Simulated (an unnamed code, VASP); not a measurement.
**Ag: VASP beside the unnamed code**

File POSCAR:

```
Ag
1.0
    0.0000000000      2.0431000000      2.0431000000
    2.1248240000      0.0000000000      2.0431000000
    2.1248240000      2.0431000000      0.0000000000
Ag
1
Direct
    0.0000000000      0.0000000000      0.0000000000
```

The input INCAR.step1:

```
SYSTEM = Ag
ALGO = Normal
EDIFF = 1E-4
ENCUT = 520
GGA = PE
ISMEAR = 0
LASPH = .TRUE.
LCHARG = .FALSE.
LREAL = .FALSE.
LWAVE = .TRUE.
NBANDS = 12
NELM = 60
PREC = Accurate
SIGMA = 0.15
```

Contents of INCAR.step2:

```
SYSTEM = Ag
ALGO = Normal
EDIFF = 1E-6
ENCUT = 520
ISIF = 2
ISMEAR = 0
ISTART = 1
LASPH = .TRUE.
LCHARG = .TRUE.
LELF = .TRUE.
LMIXTAU = .TRUE.
LREAL = .FALSE.
LVHAR = .TRUE.
LWAVE = .FALSE.
METAGGA = R2SCAN
NBANDS = 12
NELM = 60
PREC = Accurate
SIGMA = 0.15
```

KPOINTS

```
k-points
0
G
  20 20 20
  0 0 0
```

Input for the unnamed code:

```yaml
crystal:
  lattice:
    - [0.0, 2.0431, 2.0431]
    - [2.124824, 0.0, 2.0431]
    - [2.124824, 2.0431, 0.0]
  atoms:
    - { symbol: Ag, position: [0.0, 0.0, 0.0] }
basis:
  ecutwfc: 500
kpoints:
  mp_grid: { grid: [20, 20, 20] }
hamiltonian:
  xc: r2scan
scf:
  occupations: { method: gaussian, width: 0.15 }
output:
  forces: true
  stress: true
  eigenvalues: true
```

Change from the starting cell: strain +0.0400 x Voigt [1, 0, 0, 0, 0, 0], atoms carried along.

Alike in both runs: task single point; functional r2SCAN; k mesh 20 × 20 × 20; occupations gaussian, width 0.15 eV; no spin polarisation.

|  | VASP | unnamed code |
| --- | --- | --- |
| version | VASP 6.6.1 | unnamed code |
| potentials or method | VASP PAW PBE potentials, release 64 (Ag) | scalar-relativistic, plane waves, PAW |
| plane-wave cutoff (eV) | 520 | 500 |
| valence electrons in the cell | 11 | 19 |

```tsv
	VASP	unnamed code	unnamed code less VASP
gap on the k mesh at the Fermi level (eV)	none	none	-
pressure (GPa)	-2.4	-2.5	-0.10
traceless stress, the component that is largest in VASP (GPa)	-1.03	-1.01	+0.019
```

VASP's potentials were made for PBE, not for r2SCAN. A gap of «none» marks a metal or a gap that the smearing closes. VASP's potentials hold 11 valence electrons a cell and the unnamed code's 19, so a difference there can come from the potentials and not from the codes.

How long it took:

- unnamed code: 15 s of wall time on 1 thread of an AMD EPYC 7R43 (Zen 3), started by `dft run input.yaml --threads 1 --pin off --max-ram 2560MiB --backend cpu --events-out ev --progress --plain --runs-dir out`.

Each run was timed once on a host shared with other jobs, which can slow it. A run may also have computed things that aren't shown. The unnamed code was a development build.
